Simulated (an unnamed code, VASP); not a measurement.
# GeSe2: VASP beside the unnamed code

```
Ge Se
1.0
     3.58521    0.00000    0.00000
    -1.79261    3.10488    0.00000
     0.00000    0.00000   32.00000
Ge Se
1 2
Direct
  0.00000 0.00000 0.50000
  0.33333 0.66667 0.54765
  0.66667 0.33333 0.45235
```

Alike in both runs: functional PBE; dispersion D3(BJ); k mesh 6 × 6 × 1; occupations gaussian, width 0.1 eV; no spin polarisation.

The unnamed code relaxed the structure, and its values are those at the end. VASP's run is a single point on that final structure, the one shown.

|  | VASP | unnamed code |
| --- | --- | --- |
| version | VASP 6.6.1 | unnamed code |
| potentials or method | VASP PAW PBE potentials, release 64 (Ge_d, Se), cutoff 410 eV | scalar-relativistic, plane waves, PAW |
| valence electrons in the cell | 26 | 46 |

The unnamed code gave:

- gap on the k mesh at the Fermi level (eV): none
- rms of the force components (eV/Å): 0.000
- work function, face that differs most (eV): 5.54

Q: Estimate VASP's values.

A: gap on the k mesh at the Fermi level (eV): none; rms of the force components (eV/Å): 0.009; work function, face that differs most (eV): 5.54.

A gap of «none» marks a metal or a gap that the smearing closes. VASP's potentials hold 26 valence electrons a cell and the unnamed code's 46, so a difference there can come from the potentials and not from the codes.

Cost of the runs:

- unnamed code: 17 s of wall time on 2 threads of an Arm Neoverse V2, started by `dft run input.yaml --threads 2 --pin off --max-ram 5120MiB --backend cpu --events-out ev --progress --plain --runs-dir out`.

Each time is that of a single run on a host shared with other jobs, which can slow it. The unnamed code's time covers its whole relaxation, of 8 steps. The unnamed code was a development build. These times show the scale of the cost.
